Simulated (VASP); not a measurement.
# Si (Fd-3m) in VASP: further runs

The runs below take Si through single point, with r2SCAN, PBE-based screened hybrid with 50 % exact exchange, HSE06.

Everything below comes from runs of VASP 6.6.1. Logs are shortened: lines on timing, memory, paths and dates and some standing lists are left out, and cuts for length are marked.

### Step 1. The cell of the first run

The structure is cubic, space group Fd-3m (No. 227). The conventional cell has a = 5.444 Å, b = 5.444 Å, c = 5.444 Å, α = 90.00°, β = 90.00°, γ = 90.00°. Si (site symmetry -43m) has 4 Si at 2.36 Å within 3.1 Å.

### Step 2. Single point, r2SCAN

File POSCAR:

```
Si
1.0
    0.0000000000      2.7221197381      2.7221197381
    2.7221197381      0.0000000000      2.7221197381
    2.7221197381      2.7221197381      0.0000000000
Si
2
Direct
    0.2500000000      0.2500000000      0.2500000000
    0.0000000000      0.0000000000      0.0000000000
```

File INCAR.step1:

```
SYSTEM = Si
PREC     = Accurate       ! precision mode
ENCUT    = 550            ! plane-wave cutoff, eV
ISMEAR   = 1              ! smearing method
SIGMA    = 0.001          ! smearing width, eV
LREAL    = .False.        ! projectors in reciprocal space
LASPH    = .True.         ! aspherical terms in the spheres
NELM     = 120            ! most SCF steps
NBANDS   = 11             ! bands
GGA      = PE             ! functional
ALGO     = Normal         ! electronic algorithm
EDIFF    = 1E-5           ! SCF threshold, eV
LWAVE    = .True.         ! write WAVECAR
LCHARG   = .False.        ! write CHGCAR
GGA_COMPAT= .False.
```

File INCAR.step2:

```
SYSTEM = Si
PREC     = Accurate       ! precision mode
ENCUT    = 550            ! plane-wave cutoff, eV
EDIFF    = 1E-6           ! SCF threshold, eV
ISMEAR   = 1              ! smearing method
SIGMA    = 0.001          ! smearing width, eV
LREAL    = .False.        ! projectors in reciprocal space
LASPH    = .True.         ! aspherical terms in the spheres
NELM     = 120            ! most SCF steps
ALGO     = Normal         ! electronic algorithm
ISIF     = 2              ! what is computed and relaxed
LWAVE    = .False.        ! write WAVECAR
LCHARG   = .True.         ! write CHGCAR
METAGGA  = R2SCAN         ! meta-GGA
LMIXTAU  = .True.       
LELF     = .True.         ! ELF
LVHAR    = .True.       
NBANDS   = 11             ! bands
ISTART   = 1            
GGA_COMPAT= .False.
```

File KPOINTS:

```
Automatic mesh
0
Gamma
  6 6 6
  0 0 0
```

Potentials or basis: VASP PAW PBE potentials, release 64 (Si).

Command:

```
$ cat potpaw_PBE.64/Si/POTCAR > POTCAR
$ cp INCAR.step1 INCAR
$ mpirun -np 1 vasp_std > vasp.out
$ cp INCAR.step2 INCAR
$ mpirun -np 1 vasp_std > vasp.out
```

OUTCAR:

```text
SYSTEM = Si
   PREC = Accurate
   ENCUT = 550
   EDIFF = 1E-6
   ISMEAR = 1
   LREAL = .False.
   LASPH = .True.
   NELM = 120
   ISIF = 2
   METAGGA = R2SCAN
   ISTART = 1

 ion  position               nearest neighbor table
   1  0.250  0.250  0.250-   2 2.36   2 2.36   2 2.36   2 2.36
   2  0.000  0.000  0.000-   1 2.36   1 2.36   1 2.36   1 2.36

  LATTYP: Found a face centered cubic cell.
 ALAT       =     5.4442394762

  Lattice vectors:

 A1 = (   0.0000000000,   2.7221197381,   2.7221197381)
 A2 = (   2.7221197381,   0.0000000000,   2.7221197381)
 A3 = (   2.7221197381,   2.7221197381,   0.0000000000)

Analysis of symmetry for initial positions (statically):
=====================================================================
 Subroutine PRICEL returns:
 Original cell was already a primitive cell.

 Routine SETGRP: Setting up the symmetry group for a
 face centered cubic supercell.

 Subroutine GETGRP returns: Found 48 space group operations
 (whereof 24 operations were pure point group operations)
 out of a pool of 48 trial point group operations.

The static configuration has the point symmetry T_d .
 The point group associated with its full space group is O_h .

Analysis of symmetry for dynamics (positions and initial velocities):
=====================================================================
 Subroutine PRICEL returns:
 Original cell was already a primitive cell.

 Routine SETGRP: Setting up the symmetry group for a
 face centered cubic supercell.

 Subroutine GETGRP returns: Found 48 space group operations
 (whereof 24 operations were pure point group operations)
 out of a pool of 48 trial point group operations.

The dynamic configuration has the point symmetry T_d .
 The point group associated with its full space group is O_h .

 Subroutine INISYM returns: Found 48 space group operations
 (whereof 24 operations are pure point group operations),
 and found     1 'primitive' translations

----------------------------------------------------------------------------------------

                                     Primitive cell

  volume of cell :      40.3415

  direct lattice vectors                    reciprocal lattice vectors
     0.000000000  2.722119738  2.722119738    -0.183680384  0.183680384  0.183680384
     2.722119738  0.000000000  2.722119738     0.183680384 -0.183680384  0.183680384
     2.722119738  2.722119738  0.000000000     0.183680384  0.183680384 -0.183680384

  length of vectors
     3.849658652  3.849658652  3.849658652     0.318143758  0.318143758  0.318143758

  position of ions in fractional coordinates (direct lattice)
     0.250000000  0.250000000  0.250000000
     0.000000000  0.000000000  0.000000000

  ion indices of the primitive-cell ions
   primitive index   ion index
                 1           1
                 2           2

----------------------------------------------------------------------------------------

 KPOINTS: Automatic mesh

Automatic generation of k-mesh.
 Grid dimensions read from file:
 generate k-points for:    6    6    6

 Generating k-lattice:

  Cartesian coordinates                     Fractional coordinates (reciprocal lattice)
    -0.030613397  0.030613397  0.030613397     0.166666667  0.000000000  0.000000000
     0.030613397 -0.030613397  0.030613397     0.000000000  0.166666667  0.000000000
     0.030613397  0.030613397 -0.030613397     0.000000000  0.000000000  0.166666667

  Length of vectors
     0.053023960  0.053023960  0.053023960

  Shift w.r.t. Gamma in fractional coordinates (k-lattice)
     0.000000000  0.000000000  0.000000000

 Subroutine IBZKPT returns following result:
 ===========================================

 Found     16 irreducible k-points:

 Following reciprocal coordinates:
            Coordinates               Weight
  0.000000  0.000000  0.000000      1.000000
  0.166667  0.000000  0.000000      8.000000
  0.333333  0.000000  0.000000      8.000000
  0.500000  0.000000  0.000000      4.000000
  0.166667  0.166667  0.000000      6.000000
  0.333333  0.166667  0.000000     24.000000
[... 8 lines left out ...]
 -0.333333  0.333333  0.166667     24.000000
 -0.333333  0.500000  0.166667     12.000000
   k-points           NKPTS =     16   k-points in BZ     NKDIM =     16   number of bands    NBANDS=     11
   number of dos      NEDOS =    301   number of ions     NIONS =      2
   total plane-waves  NPLWV =  27000
   dimension x,y,z NGX =    30 NGY =   30 NGZ =   30
   dimension x,y,z NGXF=    60 NGYF=   60 NGZF=   60
   ions per type =               2
   NGX,Y,Z   is equivalent  to a cutoff of  12.96, 12.96, 12.96 a.u.
   NGXF,Y,Z  is equivalent  to a cutoff of  25.91, 25.91, 25.91 a.u.
 SYSTEM =  Si
   PREC   = accura    normal or accurate (medium, high low for compatibility)
   ISTART =      1    job   : 0-new  1-cont  2-samecut
   ICHARG =      0    charge: 1-file 2-atom 10-const
   ISPIN  =      1    spin polarized calculation?
   LNONCOLLINEAR =      F non collinear calculations
   LSORBIT =      F    spin-orbit coupling
   LASPH  =      T    aspherical Exc in radial PAW
   ENCUT  =  550.0 eV  40.42 Ry    6.36 a.u.   7.36  7.36  7.36*2*pi/ulx,y,z
   NELM   =    120;   NELMIN=  2; NELMDL=  0     # of ELM steps
   EDIFF  = 0.1E-05   stopping-criterion for ELM
   LREAL  =      F    real-space projection
   EDIFFG = 0.1E-04   stopping-criterion for IOM
   NSW    =      0    number of steps for IOM
   IBRION =     -1    ionic relax: 0-MD 1-quasi-New 2-CG
   NFREE  =      0    steps in history (QN), initial steepest desc. (CG)
   ISIF   =      2    stress and relaxation
   ISYM   =      2    0-nonsym 1-usesym 2-fastsym
   POTIM  = 0.5000    time-step for ionic-motion
   TEBEG  =    0.0;   TEEND  =   0.0 temperature during run
   PSTRESS=    0.0 pullay stress
   NELECT =       8.0000    total number of electrons
   NUPDOWN=      -1.0000    fix difference up-down
   EMIN   =  10.00;   EMAX   =-10.00  energy-range for DOS
   EFERMI =   0.00;   METHOD = LEGACY
   ISMEAR =     1;   SIGMA  =   0.00  broadening in eV -4-tet -1-fermi 0-gaus
   EFERMI_NEDOS =   21; number of points for ismear=-14 and -15
   IALGO  =     38    algorithm
   IMIX   =      4    mixing-type and parameters
     AMIX     =   0.40;   BMIX     =  1.00
     AMIX_MAG =   1.60;   BMIX_MAG =  1.00
  volume/ion in A,a.u.               =      20.17       136.12
  Fermi-wavevector in a.u.,A,eV,Ry     =   0.954672  1.804069 12.400336  0.911399
  Thomas-Fermi vector in A             =   2.083440
   LORBIT       =      0    0 simple, 1 ext, 2 COOP (PROOUT), +10 PAW based schemes
   METAGGA = R2SCAN    functional components
   LHFCALC =     F    Hartree Fock is set to
   AEXX    =    0.0000 exact exchange contribution
   IVDW    =     0    specifies the selected vdW correction
   LEPSILON=     F    determine dielectric tensor
   LRPA    =     F    only Hartree local field effects (RPA)
 non-spin polarized calculation
 Methfessel and Paxton  Order N= 1 SIGMA  =   0.00
  energy-cutoff  :      550.00
  volume of cell :       40.34
 maximum number of plane-waves:      1243
 NGX is ok and might be reduce to    30

 number of electron       8.0000001 magnetization

 Free energy of the ion-electron system (eV)
  ---------------------------------------------------
  ext. energy  EPLUGINS =         0.00000000
  ---------------------------------------------------
  free energy    TOTEN  =       -17.52878517 eV

  energy without entropy =      -17.52878517  energy(sigma->0) =      -17.52878517

 E-fermi :   5.7146     XC(G=0):  -9.8215

 val. band max:        5.6683326801   @ k =   0.0000   0.0000   0.0000
 cond. band min:       6.6003085097   @ k =   0.5000   0.5000   0.0000
 fundamental gap:      0.9319758297
 Fermi energy:         5.7146067251

 k-point     1 :       0.0000    0.0000    0.0000
  band No.  band energies     occupation
      1      -6.8049      2.00000
      2       5.6683      2.00000
      3       5.6683      2.00000
      4       5.6683      2.00000
      5       8.4218      0.00000
      6       8.4218      0.00000
      7       8.4218      0.00000
      8       9.5668      0.00000
      9      13.7878      0.00000
     10      13.7878      0.00000
     11      14.3313      0.00000

 k-point     2 :       0.1667    0.0000    0.0000
  band No.  band energies     occupation
      1      -6.4271      2.00000
      2       3.2233      2.00000
      3       5.1952      2.00000
      4       5.1952      2.00000
      5       8.3171      0.00000
      6       9.1043      0.00000
      7       9.1043      0.00000
      8      11.6418      0.00000
      9      13.1613      0.00000
     10      13.1613      0.00000
     11      15.4596      0.00000

 k-point     3 :       0.3333    0.0000    0.0000
  band No.  band energies     occupation
      1      -5.3657      2.00000
      2       0.1421      2.00000
      3       4.6129      2.00000
      4       4.6129      2.00000
      5       7.7490      0.00000
      6       9.4270      0.00000
      7       9.4270      0.00000
      8      14.1269      0.00000
      9      14.1269      0.00000
     10      14.1299      0.00000
     11      15.4862      0.00000

 k-point     4 :       0.5000    0.0000    0.0000
  band No.  band energies     occupation
      1      -4.3713      2.00000
      2      -1.5639      2.00000
      3       4.4020      2.00000
      4       4.4020      2.00000
      5       7.5243      0.00000
      6       9.2571      0.00000
      7       9.2571      0.00000
      8      13.9901      0.00000
      9      16.8091      0.00000
     10      16.8091      0.00000
     11      17.7408      0.00000

 k-point     5 :       0.1667    0.1667    0.0000
  band No.  band energies     occupation
      1      -6.2984      2.00000
      2       3.5984      2.00000
      3       4.4206      2.00000
      4       4.4206      2.00000
      5       7.5794      0.00000
      6      10.3015      0.00000
      7      10.3015      0.00000
      8      10.3771      0.00000
      9      12.8009      0.00000
     10      14.3563      0.00000
     11      16.1535      0.00000
[... 99 lines left out ...]
 k-point    13 :       0.5000    0.5000    0.0000
  band No.  band energies     occupation
      1      -2.4644      2.00000
      2      -2.4644      2.00000
      3       2.6762      2.00000
      4       2.6762      2.00000
      5       6.6003      0.00000
      6       6.6003      0.00000
      7      16.4826      0.00000
      8      16.4826      0.00000
      9      17.2622      0.00000
     10      17.2622      0.00000
     11      18.8668      0.00000

 k-point    14 :       0.5000    0.3333    0.1667
  band No.  band energies     occupation
      1      -4.4102      2.00000
      2      -0.1851      2.00000
      3       1.9698      2.00000
      4       3.2793      2.00000
      5       8.7888      0.00000
      6       9.7062      0.00000
      7      10.2552      0.00000
      8      13.1953      0.00000
      9      15.2423      0.00000
     10      16.2159      0.00000
     11      19.5207      0.00000

 k-point    15 :      -0.3333    0.3333    0.1667
  band No.  band energies     occupation
      1      -3.3817      2.00000
      2      -1.4416      2.00000
      3       1.5172      2.00000
      4       2.7960      2.00000
      5       9.3146      0.00000
      6       9.5486      0.00000
      7      12.1933      0.00000
      8      12.6545      0.00000
      9      13.7211      0.00000
     10      17.4517      0.00000
     11      18.3684      0.00000

 k-point    16 :      -0.3333    0.5000    0.1667
  band No.  band energies     occupation
      1      -2.3411      2.00000
      2      -2.3411      2.00000
      3       1.8851      2.00000
      4       1.8851      2.00000
      5       8.6960      0.00000
      6       8.6960      0.00000
      7      12.9011      0.00000
      8      12.9011      0.00000
      9      16.9050      0.00000
     10      16.9050      0.00000
     11      19.4074      0.00000

------------------------ aborting loop because EDIFF is reached ----------------------------------------

  FORCE on cell =-STRESS in cart. coord.  units (eV):
  Direction    XX          YY          ZZ          XY          YZ          ZX
  --------------------------------------------------------------------------------------
  -------------------------------------------------------------------------------------
  Total       -0.0433588     -0.0433588     -0.0433588      0.0000000      0.0000000      0.0000000
  in kB       -1.7220127     -1.7220127     -1.7220127      0.0000000      0.0000000      0.0000000
  external PRESSURE =      -1.7220127 kB  Pullay stress =       0.0000000 kB

 VOLUME and BASIS-vectors are now :
 -----------------------------------------------------------------------------
  energy-cutoff  :      550.00
  volume of cell :       40.34
      direct lattice vectors                 reciprocal lattice vectors
     0.000000000  2.722119738  2.722119738    -0.183680384  0.183680384  0.183680384
     2.722119738  0.000000000  2.722119738     0.183680384 -0.183680384  0.183680384
     2.722119738  2.722119738  0.000000000     0.183680384  0.183680384 -0.183680384

 POSITION                                       TOTAL-FORCE (eV/Angst)
 -----------------------------------------------------------------------------------
      1.36106      1.36106      1.36106        -0.000000     -0.000000      0.000000
      0.00000      0.00000      0.00000         0.000000      0.000000     -0.000000
 -----------------------------------------------------------------------------------
    total drift:                               -0.000000     -0.000000     -0.000000

  FREE ENERGIE OF THE ION-ELECTRON SYSTEM (eV)
  ---------------------------------------------------
  free  energy   TOTEN  =       -17.5287851682 eV

  energy  without entropy=      -17.5287851682  energy(sigma->0) =      -17.52878517
```

Wall time 61 s (1 thread of Intel Xeon 8481C, shared host); peak memory 0.16 GiB.

Results:

```yaml
Free_energy: -17.5288 eV
Pressure: -0.2 GPa
Band_gap_on_the_k_mesh: 0.93 eV (least direct gap 2.75 eV)
```

Caveat: the PAW data sets were made with another functional, which shifts forces and pressure a little.

(Part 1 of 3 ends here.)
